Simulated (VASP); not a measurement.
# Al5CrN6 (P4/mmm) in VASP: single point with PBE

Aim: the single point of Al5CrN6 with PBE.

Everything below comes from runs of VASP 6.6.1. Logs are shortened: lines on timing, memory, paths and dates and some standing lists are left out, and cuts for length are marked.

### 1 The cell of the first run

The structure is tetragonal, space group P4/mmm (No. 123). Conventional cell: a = 2.896 Å, b = 2.896 Å, c = 12.262 Å, α = 90.00°, β = 90.00°, γ = 90.00°. Al (site symmetry 4mm) has 6 N at 2.04 to 2.06 Å within 2.7 Å. Al (site symmetry 4mm) has 6 N at 2.02 to 2.05 Å within 2.7 Å. Al (site symmetry 4/mmm) has 6 N at 2.03 to 2.05 Å within 2.7 Å. Cr (site symmetry 4/mmm) has 6 N at 2.05 to 2.08 Å within 2.7 Å. N (site symmetry 4/mmm) has 4 Cr at 2.05 Å and 2 Al at 2.06 Å within 2.7 Å. Within 2.7 Å of N (site symmetry 4mm) lie 5 Al at 2.02 to 2.05 Å and 1 Cr at 2.08 Å. N (site symmetry 4mm) has 6 Al at 2.03 to 2.05 Å within 2.7 Å. N (site symmetry 4/mmm) has 6 Al at 2.02 to 2.05 Å within 2.7 Å.

### 2 Single point, PBE, collinear spin, ferromagnetic start

The input, INCAR:

```
SYSTEM = Al5CrN6
  PREC = Accurate
  ENCUT = 700
  EDIFF = 1E-6
  ISMEAR = 0
  SIGMA = 0.1
  LREAL = .FALSE.
  LASPH = .TRUE.
  NELM = 200
  ALGO = Normal
  ISIF = 2
  LWAVE = .FALSE.
  LCHARG = .TRUE.
  ISPIN = 2
  MAGMOM = 0 0 0 0 0 3 0 0 0 0 0 0
  LORBIT = 11
  LMAXMIX = 4
  GGA = PE
  LELF = .TRUE.
  LVHAR = .TRUE.
  NBANDS = 46
  GGA_COMPAT = .FALSE.
```

The input, KPOINTS:

```
regular mesh
0
G
  6 6 2
  0 0 0
```

The input, POSCAR:

```
Al5CrN6
1.0
    2.8958227587      0.0000000000      0.0000000000
    0.0000000000      2.8958227587      0.0000000000
    0.0000000000      0.0000000000     12.2617691768
Al Cr N
5 1 6
Direct
    0.0000000000      0.0000000000      0.8319503367
    0.0000000000      0.0000000000      0.1680496633
    0.5000000000      0.5000000000      0.3348872697
    0.0000000000      0.0000000000      0.5000000000
    0.5000000000      0.5000000000      0.6651127303
    0.5000000000      0.5000000000      0.0000000000
    0.0000000000      0.0000000000      0.0000000000
    0.5000000000      0.5000000000      0.1698910021
    0.0000000000      0.0000000000      0.3346300642
    0.5000000000      0.5000000000      0.5000000000
    0.0000000000      0.0000000000      0.6653699358
    0.5000000000      0.5000000000      0.8301089979
```

Potentials or basis: VASP PAW PBE potentials, release 64 (Al, Cr_sv, N).

The run is started by

```
$ cat potpaw_PBE.64/Al/POTCAR potpaw_PBE.64/Cr_sv/POTCAR potpaw_PBE.64/N/POTCAR > POTCAR
$ mpirun -np 1 vasp_std > vasp.out
```

OUTCAR:

```text
SYSTEM = Al5CrN6
   PREC = Accurate
   ENCUT = 700
   EDIFF = 1E-6
   ISMEAR = 0
   LREAL = .FALSE.
   LASPH = .TRUE.
   NELM = 200
   ISIF = 2
   ISPIN = 2
   LORBIT = 11
   GGA = PE

 ion  position               nearest neighbor table
   1  0.000  0.000  0.832-  11 2.04  12 2.05  12 2.05  12 2.05  12 2.05   7 2.06   5 2.89   5 2.89
                             5 2.89   5 2.89   6 2.90   6 2.90   6 2.90   6 2.90
   2  0.000  0.000  0.168-   9 2.04   8 2.05   8 2.05   8 2.05   8 2.05   7 2.06   3 2.89   3 2.89
                             3 2.89   3 2.89   6 2.90   6 2.90   6 2.90   6 2.90
   3  0.500  0.500  0.335-   8 2.02  10 2.02   9 2.05   9 2.05   9 2.05   9 2.05   4 2.88   4 2.88
                             4 2.88   4 2.88   2 2.89   2 2.89   2 2.89   2 2.89
   4  0.000  0.000  0.500-   9 2.03  11 2.03  10 2.05  10 2.05  10 2.05  10 2.05   5 2.88   5 2.88
                             3 2.88   5 2.88   3 2.88   3 2.88   5 2.88   3 2.88
   5  0.500  0.500  0.665-  12 2.02  10 2.02  11 2.05  11 2.05  11 2.05  11 2.05   4 2.88   4 2.88
                             4 2.88   4 2.88   1 2.89   1 2.89   1 2.89   1 2.89
   6  0.500  0.500  0.000-   7 2.05   7 2.05   7 2.05   7 2.05  12 2.08   8 2.08   2 2.90   2 2.90
                             1 2.90   2 2.90   1 2.90   1 2.90   2 2.90   1 2.90
   7  0.000  0.000  0.000-   6 2.05   6 2.05   6 2.05   6 2.05   1 2.06   2 2.06
   8  0.500  0.500  0.170-   3 2.02   2 2.05   2 2.05   2 2.05   2 2.05   6 2.08
   9  0.000  0.000  0.335-   4 2.03   2 2.04   3 2.05   3 2.05   3 2.05   3 2.05
  10  0.500  0.500  0.500-   3 2.02   5 2.02   4 2.05   4 2.05   4 2.05   4 2.05
  11  0.000  0.000  0.665-   4 2.03   1 2.04   5 2.05   5 2.05   5 2.05   5 2.05
  12  0.500  0.500  0.830-   5 2.02   1 2.05   1 2.05   1 2.05   1 2.05   6 2.08

  LATTYP: Found a simple tetragonal cell.
 ALAT       =     2.8958227587
 C/A-ratio  =     4.2342954658

  Lattice vectors:

 A1 = (   2.8958227587,   0.0000000000,   0.0000000000)
 A2 = (   0.0000000000,   2.8958227587,   0.0000000000)
 A3 = (   0.0000000000,   0.0000000000,  12.2617691768)

Analysis of symmetry for initial positions (statically):
=====================================================================
 Subroutine PRICEL returns:
 Original cell was already a primitive cell.

 Routine SETGRP: Setting up the symmetry group for a
 simple tetragonal supercell.

 Subroutine GETGRP returns: Found 16 space group operations
 (whereof 16 operations were pure point group operations)
 out of a pool of 16 trial point group operations.

The static configuration has the point symmetry D_4h.

Analysis of symmetry for dynamics (positions and initial velocities):
=====================================================================
 Subroutine PRICEL returns:
 Original cell was already a primitive cell.

 Routine SETGRP: Setting up the symmetry group for a
 simple tetragonal supercell.

 Subroutine GETGRP returns: Found 16 space group operations
 (whereof 16 operations were pure point group operations)
 out of a pool of 16 trial point group operations.

The dynamic configuration has the point symmetry D_4h.

Analysis of structural, dynamic, and magnetic symmetry:
=====================================================================
 Subroutine PRICEL returns:
 Original cell was already a primitive cell.

 Routine SETGRP: Setting up the symmetry group for a
 simple tetragonal supercell.

 Subroutine GETGRP returns: Found 16 space group operations
 (whereof 16 operations were pure point group operations)
 out of a pool of 16 trial point group operations.

The overall configuration has the point symmetry D_4h.

 Subroutine INISYM returns: Found 16 space group operations
 (whereof 16 operations are pure point group operations),
 and found     1 'primitive' translations

----------------------------------------------------------------------------------------

                                     Primitive cell

  volume of cell :     102.8246

  direct lattice vectors                    reciprocal lattice vectors
     2.895822759  0.000000000  0.000000000     0.345325002  0.000000000  0.000000000
     0.000000000  2.895822759  0.000000000     0.000000000  0.345325002  0.000000000
     0.000000000  0.000000000 12.261769177     0.000000000  0.000000000  0.081554300

  length of vectors
     2.895822759  2.895822759 12.261769177     0.345325002  0.345325002  0.081554300

  position of ions in fractional coordinates (direct lattice)
     0.000000000  0.000000000  0.831950337
     0.000000000  0.000000000  0.168049663
     0.500000000  0.500000000  0.334887270
     0.000000000  0.000000000  0.500000000
     0.500000000  0.500000000  0.665112730
     0.500000000  0.500000000  0.000000000
     0.000000000  0.000000000  0.000000000
     0.500000000  0.500000000  0.169891002
     0.000000000  0.000000000  0.334630064
     0.500000000  0.500000000  0.500000000
     0.000000000  0.000000000  0.665369936
     0.500000000  0.500000000  0.830108998

  ion indices of the primitive-cell ions
   primitive index   ion index
                 1           1
                 2           2
[... 59 lines left out ...]
   k-points           NKPTS =     20   k-points in BZ     NKDIM =     20   number of bands    NBANDS=     46
   number of dos      NEDOS =    301   number of ions     NIONS =     12
   total plane-waves  NPLWV =  84672
   dimension x,y,z NGX =    28 NGY =   28 NGZ =  108
   dimension x,y,z NGXF=    56 NGYF=   56 NGZF=  216
   ions per type =               5   1   6
   NGX,Y,Z   is equivalent  to a cutoff of  16.07, 16.07, 14.64 a.u.
   NGXF,Y,Z  is equivalent  to a cutoff of  32.15, 32.15, 29.29 a.u.
 SYSTEM =  Al5CrN6
   PREC   = accura    normal or accurate (medium, high low for compatibility)
   ISTART =      0    job   : 0-new  1-cont  2-samecut
   ICHARG =      2    charge: 1-file 2-atom 10-const
   ISPIN  =      2    spin polarized calculation?
   LNONCOLLINEAR =      F non collinear calculations
   LSORBIT =      F    spin-orbit coupling
   LASPH  =      T    aspherical Exc in radial PAW
   ENCUT  =  700.0 eV  51.45 Ry    7.17 a.u.   6.25  6.25 26.45*2*pi/ulx,y,z
   NELM   =    200;   NELMIN=  2; NELMDL= -5     # of ELM steps
   EDIFF  = 0.1E-05   stopping-criterion for ELM
   LREAL  =      F    real-space projection
   EDIFFG = 0.1E-04   stopping-criterion for IOM
   NSW    =      0    number of steps for IOM
   IBRION =     -1    ionic relax: 0-MD 1-quasi-New 2-CG
   NFREE  =      0    steps in history (QN), initial steepest desc. (CG)
   ISIF   =      2    stress and relaxation
   ISYM   =      2    0-nonsym 1-usesym 2-fastsym
   POTIM  = 0.5000    time-step for ionic-motion
   TEBEG  =    0.0;   TEEND  =   0.0 temperature during run
   PSTRESS=    0.0 pullay stress
   NELECT =      59.0000    total number of electrons
   NUPDOWN=      -1.0000    fix difference up-down
   EMIN   =  10.00;   EMAX   =-10.00  energy-range for DOS
   EFERMI =   0.00;   METHOD = LEGACY
   ISMEAR =     0;   SIGMA  =   0.10  broadening in eV -4-tet -1-fermi 0-gaus
   EFERMI_NEDOS =   21; number of points for ismear=-14 and -15
   IALGO  =     38    algorithm
   IMIX   =      4    mixing-type and parameters
     AMIX     =   0.40;   BMIX     =  1.00
     AMIX_MAG =   1.60;   BMIX_MAG =  1.00
  volume/ion in A,a.u.               =       8.57        57.82
  Fermi-wavevector in a.u.,A,eV,Ry     =   1.360379  2.570743 25.179350  1.850630
  Thomas-Fermi vector in A             =   2.487046
   LORBIT       =     11    0 simple, 1 ext, 2 COOP (PROOUT), +10 PAW based schemes
   GGA     = PE    functional components
   LHFCALC =     F    Hartree Fock is set to
   AEXX    =    0.0000 exact exchange contribution
   IVDW    =     0    specifies the selected vdW correction
   LEPSILON=     F    determine dielectric tensor
   LRPA    =     F    only Hartree local field effects (RPA)
 spin polarized calculation
 Gauss-broadening in eV      SIGMA  =   0.10
  energy-cutoff  :      700.00
  volume of cell :      102.82
 maximum number of plane-waves:      4362
 NGX is ok and might be reduce to    28
   NGX = 13   NGY = 13   NGZ = 53

 number of electron      58.9999992 magnetization       2.9437784

 Free energy of the ion-electron system (eV)
  ---------------------------------------------------
  ext. energy  EPLUGINS =         0.00000000
  ---------------------------------------------------
  free energy    TOTEN  =       -91.32969843 eV

  energy without entropy =      -91.32531029  energy(sigma->0) =      -91.32750436

 E-fermi :  11.1883     XC(G=0): -12.3596

 val. band max:       11.1849892112   @ k =   0.5000   0.0000   0.5000
 cond. band min:      11.3992815551   @ k =   0.1667   0.0000   0.0000
 fundamental gap:      0.2142923439
 Fermi energy:        11.1882777523

 spin component 1

 k-point     1 :       0.0000    0.0000    0.0000
  band No.  band energies     occupation
      1     -61.8827      1.00000
      2     -33.2784      1.00000
      3     -33.1629      1.00000
      4     -33.1629      1.00000
      5      -7.3220      1.00000
      6      -6.6566      1.00000
[... 869 lines left out ...]
     40      17.5018      0.00000
     41      18.1182      0.00000
 Fermi energy:        11.1882777523

 spin component 2

 k-point     1 :       0.0000    0.0000    0.0000
  band No.  band energies     occupation
      1     -59.0757      1.00000
      2     -30.4716      1.00000
      3     -30.4312      1.00000
      4     -30.4312      1.00000
      5      -7.2987      1.00000
      6      -6.6321      1.00000
[... 869 lines left out ...]
     40      17.5398      0.00000
     41      18.5427      0.00000
 [bands above 41 left out]

------------------------ aborting loop because EDIFF is reached ----------------------------------------

  FORCE on cell =-STRESS in cart. coord.  units (eV):
  Direction    XX          YY          ZZ          XY          YZ          ZX
  --------------------------------------------------------------------------------------
  -------------------------------------------------------------------------------------
  Total       -0.3229806     -0.3229806     -0.3920690      0.0000000      0.0000000      0.0000000
  in kB       -5.0325712     -5.0325712     -6.1090821      0.0000000      0.0000000      0.0000000
  external PRESSURE =      -5.3914081 kB  Pullay stress =       0.0000000 kB

 VOLUME and BASIS-vectors are now :
 -----------------------------------------------------------------------------
  energy-cutoff  :      700.00
  volume of cell :      102.82
      direct lattice vectors                 reciprocal lattice vectors
     2.895822759  0.000000000  0.000000000     0.345325002  0.000000000  0.000000000
     0.000000000  2.895822759  0.000000000     0.000000000  0.345325002  0.000000000
     0.000000000  0.000000000 12.261769177     0.000000000  0.000000000  0.081554300

 POSITION                                       TOTAL-FORCE (eV/Angst)
 -----------------------------------------------------------------------------------
      0.00000      0.00000     10.20118         0.000000     -0.000000      0.002017
      0.00000      0.00000      2.06059         0.000000     -0.000000     -0.002017
      1.44791      1.44791      4.10631        -0.000000      0.000000     -0.002097
      0.00000      0.00000      6.13088         0.000000     -0.000000      0.000000
      1.44791      1.44791      8.15546         0.000000      0.000000      0.002097
      1.44791      1.44791      0.00000         0.000000     -0.000000      0.000000
      0.00000      0.00000      0.00000         0.000000     -0.000000      0.000000
      1.44791      1.44791      2.08316         0.000000      0.000000     -0.002832
      0.00000      0.00000      4.10316         0.000000     -0.000000      0.000338
      1.44791      1.44791      6.13088         0.000000     -0.000000      0.000000
      0.00000      0.00000      8.15861         0.000000     -0.000000     -0.000338
      1.44791      1.44791     10.17860         0.000000     -0.000000      0.002832
 -----------------------------------------------------------------------------------
    total drift:                                0.000000      0.000000     -0.000000

  FREE ENERGIE OF THE ION-ELECTRON SYSTEM (eV)
  ---------------------------------------------------
  free  energy   TOTEN  =       -91.3296984298 eV

  energy  without entropy=      -91.3253102873  energy(sigma->0) =      -91.32750436

 total charge

# of ion       s       p       d       tot
------------------------------------------
    1        0.314   0.381   0.000   0.694
    2        0.314   0.381   0.000   0.694
    3        0.314   0.390   0.000   0.705
    4        0.314   0.391   0.000   0.705
    5        0.314   0.390   0.000   0.705
    6        2.131   6.023   3.591  11.744
    7        1.226   2.537   0.000   3.763
    8        1.218   2.583   0.000   3.801
    9        1.215   2.603   0.000   3.819
   10        1.215   2.608   0.000   3.823
   11        1.215   2.603   0.000   3.819
   12        1.218   2.583   0.000   3.801
--------------------------------------------------
tot         11.009  23.473   3.591  38.073

 magnetization (x)

# of ion       s       p       d       tot
------------------------------------------
    1        0.006   0.001   0.000   0.008
    2        0.006   0.001   0.000   0.008
    3       -0.000  -0.001   0.000  -0.001
    4        0.000   0.000   0.000   0.001
    5       -0.000  -0.001   0.000  -0.001
    6        0.012   0.009   2.475   2.496
    7       -0.003   0.031   0.000   0.028
    8       -0.000   0.011   0.000   0.010
    9        0.000   0.003   0.000   0.003
   10        0.000   0.001   0.000   0.001
   11        0.000   0.003   0.000   0.003
   12       -0.000   0.011   0.000   0.010
--------------------------------------------------
tot          0.022   0.069   2.475   2.566
```

Run time: 7.9 min. Hardware: 1 thread of Intel Xeon Platinum 8259CL at 2.50GHz (Skylake/Cascade Lake), shared host; peak memory 0.47 GiB.

Results:

| Item | Value |
| --- | --- |
| Free energy | -91.3297 eV |
| Pressure | -0.5 GPa |
| Net moment | 2.94 μB per cell |
| Site moments | Al +0.01, -0.00, +0.00 (each value once); Cr +2.50; N +0.03, +0.01, +0.00 (each value once) μB |
| Valence electrons inside the program's atomic spheres | Al 0.69, 0.70 (each value once); Cr 11.74; N 3.76, 3.80, 3.82 (each value once) |

Forces in eV/Å, atoms in the order of the input:
```
Al   0.000  0.000  0.002
Al   0.000  0.000 -0.002
Al   0.000  0.000 -0.002
Al   0.000  0.000  0.000
Al   0.000  0.000  0.002
Cr   0.000  0.000  0.000
N    0.000  0.000  0.000
N    0.000  0.000 -0.003
N    0.000  0.000  0.000
N    0.000  0.000  0.000
N    0.000  0.000  0.000
N    0.000  0.000  0.003
```

Levels at points of the mesh, in eV from the Fermi level:
Spin up:
```
           k point  band 29  band 30  band 31  band 32  band 33  band 34
(0.00, 0.00, 0.00)    -1.34    -0.61    -0.61    -0.54     1.26     3.31
(0.50, 0.00, 0.00)    -0.53    -0.29    -0.01     2.65     4.53     5.23
(0.50, 0.50, 0.00)    -1.91    -1.91    -0.22     1.06     1.37     2.93
(0.00, 0.00, 0.50)    -1.56    -0.56    -0.56    -0.54     1.33     3.44
(0.50, 0.00, 0.50)    -0.53    -0.29     0.00     2.74     4.53     4.70
(0.50, 0.50, 0.50)    -1.82    -1.82    -0.22     1.14     1.38     3.57
```
Spin down:
| k point | band 24 | band 25 | band 26 | band 27 | band 28 | band 29 | band 30 | band 31 | band 32 | band 33 |
| --- | --- | --- | --- | --- | --- | --- | --- | --- | --- | --- |
| (0.00, 0.00, 0.00) | -2.00 | -2.00 | -1.36 | -1.31 | -1.31 | -1.01 | 1.03 | 2.10 | 2.10 | 2.40 |
| (0.50, 0.00, 0.00) | -2.58 | -2.43 | -2.40 | -2.37 | -2.36 | 2.31 | 2.52 | 2.62 | 3.85 | 5.30 |
| (0.50, 0.50, 0.00) | -4.72 | -4.11 | -3.63 | -3.63 | -3.59 | 0.46 | 0.46 | 2.33 | 2.64 | 3.06 |
| (0.00, 0.00, 0.50) | -2.07 | -1.62 | -1.62 | -1.52 | -1.52 | -1.01 | 1.03 | 2.10 | 2.10 | 2.52 |
| (0.50, 0.00, 0.50) | -2.43 | -2.42 | -2.40 | -2.37 | -2.37 | 2.31 | 2.53 | 2.64 | 3.98 | 4.77 |
| (0.50, 0.50, 0.50) | -4.40 | -4.31 | -3.88 | -3.88 | -3.81 | 0.55 | 0.55 | 2.51 | 2.82 | 3.06 |

Caveat: the k points lie up to 0.36 Å⁻¹ apart; a cell with one magnetic atom can't hold antiferromagnetic order, which such compounds often take.
